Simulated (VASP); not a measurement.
Crystal: ScAl2Sb2As.

```
Sc Al Sb As
1.0
     4.38389    0.00000    0.00000
    -2.19195    3.79656    0.00000
     0.00000    0.00000    7.27350
Sc Al Sb As
1 2 2 1
Cartesian
  0.0000 0.0000 3.6367
  2.1919 1.2655 4.8311
  0.0000 2.5310 2.4424
  2.1919 1.2655 1.9810
  0.0000 2.5310 5.2925
  0.0000 0.0000 0.0000
```

The cell was generated, and may not be a known phase.

- Program: VASP 6.6.1
- Task: relaxation of cell and atoms
- Functional: PBE
- Potentials or basis: VASP PAW PBE potentials, release 64 (Sc_sv, Al, Sb, As)
- Cutoff: 600 eV
- k mesh: 6 × 6 × 4
- Occupations: gaussian, width 0.1 eV
- Spin: no spin polarisation

At the start: pressure 16.6 GPa; volume 20.18 Å³/atom.

Task: Where does the relaxation end?

Result: Over 29 steps the energy falls by 534.9 meV/atom and the volume is 21.65 Å³/atom (+7.3 %); space group P-3m1 (No. 164, to 0.1 Å) before and after.

The path:
| step | energy change (eV) | largest force (eV/Å) | pressure (GPa) | volume (Å³) |
| --- | --- | --- | --- | --- |
| 1 | 0.0000 | 2.2485 | 16.62 | 121.06 |
| 2 | -1.3474 | 0.5074 | -5.08 | 161.28 |
| 3 | -1.5296 | 0.8835 | -1.33 | 148.58 |
| 4 | -1.7024 | 0.8223 | -1.11 | 145.92 |
| 5 | -2.1474 | 0.6442 | 0.03 | 137.50 |
| 6 | -2.2568 | 1.4048 | 8.43 | 118.61 |
| 7 | -2.4233 | 0.8888 | 2.37 | 129.03 |
| 8 | -2.4073 | 1.3554 | 5.77 | 122.05 |
| 9 | -2.4493 | 1.1948 | 4.28 | 124.64 |
| 10 | -2.5517 | 1.0508 | 3.28 | 125.52 |
| 11 | -2.6057 | 0.5399 | 1.65 | 127.98 |
| 12 | -2.6314 | 0.7051 | 1.96 | 127.16 |
| 13 | -2.6662 | 0.6651 | 1.12 | 128.52 |
| 14 | -2.7054 | 0.5606 | -0.82 | 132.14 |
| 15 | -2.7258 | 0.5284 | -0.64 | 131.60 |
| 16 | -2.7763 | 0.4400 | -0.02 | 130.00 |
| 17 | -2.8262 | 0.3592 | 1.51 | 126.83 |
| 18 | -2.8456 | 0.3714 | 1.36 | 127.05 |
| 19 | -2.8994 | 0.4094 | 0.94 | 127.71 |
| 20 | -2.9849 | 0.5021 | 0.21 | 129.03 |
| 21 | -3.0329 | 0.8628 | -0.60 | 131.66 |
| 22 | -3.0397 | 0.7170 | -0.45 | 130.85 |
| 23 | -3.0866 | 0.5864 | -0.31 | 130.38 |
| 24 | -3.1847 | 0.3325 | 0.46 | 128.95 |
| 25 | -2.9942 | 0.8133 | 3.38 | 125.95 |
| 26 | -3.2006 | 0.1933 | 0.90 | 128.36 |
| 27 | -3.2018 | 0.0971 | 1.10 | 128.10 |
| 28 | -3.1998 | 0.1569 | -0.98 | 132.06 |
| 29 | -3.2094 | 0.0297 | 0.08 | 129.93 |

Final structure:
```yaml
crystal:
  lattice:
    - [5.18418, 0.00000, 0.00000]
    - [-2.59209, 4.48963, 0.00000]
    - [0.00000, 0.00000, 5.58219]
  atoms:
    - { symbol: Sc, position: [0.00000, 0.00000, 0.50000] }
    - { symbol: Al, position: [0.66667, 0.33333, 0.78232] }
    - { symbol: Al, position: [0.33333, 0.66667, 0.21768] }
    - { symbol: Sb, position: [0.66667, 0.33333, 0.27643] }
    - { symbol: Sb, position: [0.33333, 0.66667, 0.72357] }
    - { symbol: As, position: [0.00000, 0.00000, 0.00000] }
```

Caveat: the highest band is partly filled, so the run has too few bands; a cell axis changed by over 15 % at a fixed basis, so the end point is rough.

Time and hardware: the PBE cell relaxation behind this (6 atoms in its input) took 20 min (wall time) on one MPI rank of Intel Xeon Platinum 8488C (Sapphire Rapids). Launch command: `mpirun -np 1 vasp_std > vasp.out`. The host was shared, so the time is rough.
